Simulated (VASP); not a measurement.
# Te2Pb3Se (Imm2) in VASP: single point with PBE

Aim: the single point of Te2Pb3Se with PBE.

Program: VASP 6.6.1. These are calculated values, not measurements. Logs are shortened: lines on timing, memory, paths and dates and some standing lists are left out, and cuts for length are marked.

### 1 The cell of the first run

It takes space group Imm2 (No. 44, orthorhombic). The conventional cell has a = 4.562 Å, b = 19.332 Å, c = 4.629 Å, α = 90.00°, β = 90.00°, γ = 90.00°. Within 4.2 Å of Te (site symmetry m) lie 6 Pb at 3.21 to 3.30 Å. Within 4.1 Å of Pb (site symmetry m) lie 1 Se at 3.11 Å and 5 Te at 3.21 to 3.30 Å. Pb (site symmetry mm2) has 4 Se at 3.01 to 3.51 Å and 2 Te at 3.26 Å within 4.0 Å. Within 4.0 Å of Se (site symmetry mm2) lie 6 Pb at 3.01 to 3.51 Å.

### 2 Single point, PBE

The input, INCAR:

```
SYSTEM = Te2Pb3Se
PREC = Accurate
ENCUT = 520
EDIFF = 1E-6
ISMEAR = 0
SIGMA = 0.1
LREAL = .False.
LASPH = .True.
NELM = 60
ALGO = Normal
ISIF = 2
LWAVE = .False.
LCHARG = .False.
GGA = PE
NBANDS = 39
```

The input, KPOINTS:

```
regular mesh
0
Gamma
  6 6 6
  0 0 0
```

The input, POSCAR:

```
Te2Pb3Se
1.0
   -2.2811400000      9.6659520000      2.3143840000
    2.2811400000     -9.6659520000      2.3143840000
    2.2811400000      9.6659520000     -2.3143840000
Te Pb Se
2 3 1
Direct
    0.6549690000      0.9867530000      0.6682160000
    0.3185370000      0.9867530000      0.3317840000
    0.8403190000      0.0012990000      0.8390200000
    0.1622790000      0.0012990000      0.1609800000
    0.5487150000      0.0487150000      0.5000000000
    0.9720370000      0.9720370000      0.0000000000
```

Potentials or basis: VASP PAW PBE potentials, release 64 (Te, Pb_d, Se).

On the command line:

```
$ cat potpaw_PBE.64/Te/POTCAR potpaw_PBE.64/Pb_d/POTCAR potpaw_PBE.64/Se/POTCAR > POTCAR
$ mpirun -np 1 vasp_std > vasp.out
```

OUTCAR:

```text
SYSTEM = Te2Pb3Se
   PREC = Accurate
   ENCUT = 520
   EDIFF = 1E-6
   ISMEAR = 0
   LREAL = .False.
   LASPH = .True.
   NELM = 60
   ISIF = 2
   GGA = PE

 ion  position               nearest neighbor table
   1  0.655  0.987  0.668-   4 3.21   4 3.21   5 3.26   4 3.30   4 3.30   3 3.30
   2  0.319  0.987  0.332-   3 3.21   3 3.21   5 3.26   3 3.30   3 3.30   4 3.30
   3  0.840  0.001  0.839-   6 3.11   2 3.21   2 3.21   2 3.30   2 3.30   1 3.30
   4  0.162  0.001  0.161-   6 3.11   1 3.21   1 3.21   1 3.30   1 3.30   2 3.30
   5  0.549  0.049  0.500-   6 3.01   6 3.01   2 3.26   1 3.26
   6  0.972  0.972  0.000-   5 3.01   5 3.01   4 3.11   3 3.11

  LATTYP: Found a body centered orthorhombic cell.
 ALAT       =     4.5622800000
 B/A-ratio  =     1.0145734150
 C/A-ratio  =     4.2373339646

  Lattice vectors:

 A1 = (   2.2811400000,  -9.6659520000,  -2.3143840000)
 A2 = (  -2.2811400000,  -9.6659520000,   2.3143840000)
 A3 = (  -2.2811400000,   9.6659520000,  -2.3143840000)

Analysis of symmetry for initial positions (statically):
=====================================================================
 Subroutine PRICEL returns:
 Original cell was already a primitive cell.

 Routine SETGRP: Setting up the symmetry group for a
 body centered orthorhombic supercell.

 Subroutine GETGRP returns: Found  4 space group operations
 (whereof  4 operations were pure point group operations)
 out of a pool of  8 trial point group operations.

The static configuration has the point symmetry C_2v.

Analysis of symmetry for dynamics (positions and initial velocities):
=====================================================================
 Subroutine PRICEL returns:
 Original cell was already a primitive cell.

 Routine SETGRP: Setting up the symmetry group for a
 body centered orthorhombic supercell.

 Subroutine GETGRP returns: Found  4 space group operations
 (whereof  4 operations were pure point group operations)
 out of a pool of  8 trial point group operations.

The dynamic configuration has the point symmetry C_2v.

 Subroutine INISYM returns: Found  4 space group operations
 (whereof  4 operations are pure point group operations),
 and found     1 'primitive' translations

----------------------------------------------------------------------------------------

                                     Primitive cell

  volume of cell :     204.1230

  direct lattice vectors                    reciprocal lattice vectors
    -2.281140000  9.665952000  2.314384000     0.000000000  0.051727962  0.216040208
     2.281140000 -9.665952000  2.314384000     0.219188651  0.000000000  0.216040208
     2.281140000  9.665952000 -2.314384000     0.219188651  0.051727962  0.000000000

[... 100 lines left out ...]
   TEBEG  =    0.0;   TEEND  =   0.0 temperature during run
   PSTRESS=    0.0 pullay stress
   NELECT =      60.0000    total number of electrons
   NUPDOWN=      -1.0000    fix difference up-down
   EMIN   =  10.00;   EMAX   =-10.00  energy-range for DOS
   EFERMI =   0.00;   METHOD = LEGACY
   ISMEAR =     0;   SIGMA  =   0.10  broadening in eV -4-tet -1-fermi 0-gaus
   EFERMI_NEDOS =   21; number of points for ismear=-14 and -15
   IALGO  =     38    algorithm
   IMIX   =      4    mixing-type and parameters
     AMIX     =   0.40;   BMIX     =  1.00
     AMIX_MAG =   1.60;   BMIX_MAG =  1.00
  volume/ion in A,a.u.               =      34.02       229.58
  Fermi-wavevector in a.u.,A,eV,Ry     =   1.088499  2.056964 16.120583  1.184829
  Thomas-Fermi vector in A             =   2.224682
   LORBIT       =      0    0 simple, 1 ext, 2 COOP (PROOUT), +10 PAW based schemes
   GGA     = PE    functional components
   LHFCALC =     F    Hartree Fock is set to
   AEXX    =    0.0000 exact exchange contribution
   IVDW    =     0    specifies the selected vdW correction
   LEPSILON=     F    determine dielectric tensor
   LRPA    =     F    only Hartree local field effects (RPA)
 non-spin polarized calculation
 Gauss-broadening in eV      SIGMA  =   0.10
  energy-cutoff  :      520.00
  volume of cell :      204.12
 maximum number of plane-waves:      5524
 NGX is ok and might be reduce to    80

 number of electron      60.0000000 magnetization

 Free energy of the ion-electron system (eV)
  ---------------------------------------------------
  ext. energy  EPLUGINS =         0.00000000
  ---------------------------------------------------
  free energy    TOTEN  =       -23.14791433 eV

  energy without entropy =      -23.14791432  energy(sigma->0) =      -23.14791433

 E-fermi :   5.0796     XC(G=0):  -9.0891

 val. band max:        4.7178809211   @ k =   0.5000   0.5000   0.0000
 cond. band min:       5.4406424601   @ k =   0.5000   0.5000   0.0000
 fundamental gap:      0.7227615390
 Fermi energy:         5.0795659838

 k-point     1 :       0.0000    0.0000    0.0000
  band No.  band energies     occupation
      1     -12.0413      2.00000
      2     -12.0206      2.00000
      3     -12.0118      2.00000
      4     -12.0056      2.00000
      5     -11.9938      2.00000
      6     -11.9299      2.00000
[... 997 lines left out ...]
     38      10.2314      0.00000
     39      10.2728      0.00000

 [... further k-points ...]

------------------------ aborting loop because EDIFF is reached ----------------------------------------

  FORCE on cell =-STRESS in cart. coord.  units (eV):
  Direction    XX          YY          ZZ          XY          YZ          ZX
  --------------------------------------------------------------------------------------
  -------------------------------------------------------------------------------------
  Total       -0.0162773     -0.0114712     -0.0182026      0.0000000      0.0000000      0.0000000
  in kB       -0.1277617     -0.0900384     -0.1428735      0.0000000      0.0000000      0.0000000
  external PRESSURE =      -0.1202245 kB  Pullay stress =       0.0000000 kB

 VOLUME and BASIS-vectors are now :
 -----------------------------------------------------------------------------
  energy-cutoff  :      520.00
  volume of cell :      204.12
      direct lattice vectors                 reciprocal lattice vectors
    -2.281140000  9.665952000  2.314384000     0.000000000  0.051727962  0.216040208
     2.281140000 -9.665952000  2.314384000     0.219188651  0.000000000  0.216040208
     2.281140000  9.665952000 -2.314384000     0.219188651  0.051727962  0.000000000

 POSITION                                       TOTAL-FORCE (eV/Angst)
 -----------------------------------------------------------------------------------
      2.28114      3.25194      2.25307         0.000000      0.001038     -0.005696
      2.28114     -3.25194      2.25307         0.000000     -0.001038     -0.005696
     -0.00000     16.21985      0.00601        -0.000000     -0.007715      0.006229
      0.00000      3.11205      0.00601        -0.000000      0.007715      0.006229
      0.00000      9.66595      0.22549         0.000000     -0.000000     -0.008978
      0.00000      0.00000      4.49933         0.000000      0.000000      0.007911
 -----------------------------------------------------------------------------------
    total drift:                                0.000000      0.000001     -0.000080

  FREE ENERGIE OF THE ION-ELECTRON SYSTEM (eV)
  ---------------------------------------------------
  free  energy   TOTEN  =       -23.1479143265 eV

  energy  without entropy=      -23.1479143239  energy(sigma->0) =      -23.14791433
```

stdout:

```text
POSCAR found type information on POSCAR TePbSe
 POSCAR found :  3 types and       6 ions
 scaLAPACK will be used
 LDA part: xc-table for (Slater+PW92), standard interpolation
 POSCAR, INCAR and KPOINTS ok, starting setup
 FFT: planning ... GRIDC
 FFT: planning ... GRID_SOFT
 FFT: planning ... GRID
 WAVECAR not read
 entering main loop
```

Run time: 25 min. Hardware: 1 thread of AMD EPYC 7R43 (Zen 3), shared host; peak memory 1.1 GiB.

Results:

```
Free energy            : -23.1479 eV
Pressure               : 0.0 GPa
Largest force          : 0.010 eV/Å
Band gap on the k mesh : 0.72 eV
```

Forces in eV/Å, atoms in the order of the input:
```
Te   0.000  0.001 -0.006
Te   0.000 -0.001 -0.006
Pb   0.000 -0.008  0.006
Pb   0.000  0.008  0.006
Pb   0.000  0.000 -0.009
Se   0.000  0.000  0.008
```

Caveat: spin-orbit coupling is left out, which moves the levels of the heavy elements. A k mesh can miss the band edges.
